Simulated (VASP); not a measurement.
Fe, 2 atoms in the cell. The typed cell holds 2 atoms: a = 2.415 Å, b = 2.647 Å, c = 4.273 Å, α = 89.96°, β = 89.90°, γ = 63.01°. 

| Item | Value |
| --- | --- |
| Program | VASP 6.6.1 |
| Task | single point |
| Functional | PBEsol |
| Potentials or basis | VASP PAW PBE potentials, release 64 (Fe) |
| Cutoff | 520 eV |
| k mesh | 12 × 11 × 6 |
| Occupations | fermi-dirac, width 0.05 eV |
| Spin | collinear spin, ferromagnetic start |
| Starting moments | [3.0, 3.0] μB |
| Hubbard terms | Fe d U = 2.0 eV |
| Dipole correction | no |
| k mesh for the DOS | 18 × 17 × 9 |
| Occupations for the DOS | tetrahedron |
| Further INCAR settings | ALGO = Normal; EDIFF = 1e-06; NBANDS = 19 |

Potentials or basis: VASP PAW PBE potentials, release 64 (Fe).

Launch:

```bash
$ cat potpaw_PBE.64/Fe/POTCAR > POTCAR
$ cp INCAR.step1 INCAR
$ cp KPOINTS.step1 KPOINTS
$ mpirun -np 1 vasp_std > vasp.out
$ cp INCAR.step2 INCAR
$ cp KPOINTS.step2 KPOINTS
$ mpirun -np 1 vasp_std > vasp.out
```

Hardware: 1 thread of Intel(R) Xeon(R) Platinum 8488C (Sapphire Rapids) (shared host).

Estimate the wall time of this run.

It took 11 min on 1 thread of Intel(R) Xeon(R) Platinum 8488C (Sapphire Rapids), on a shared host, peak memory 0.9 GiB. Counts: k points 1378.
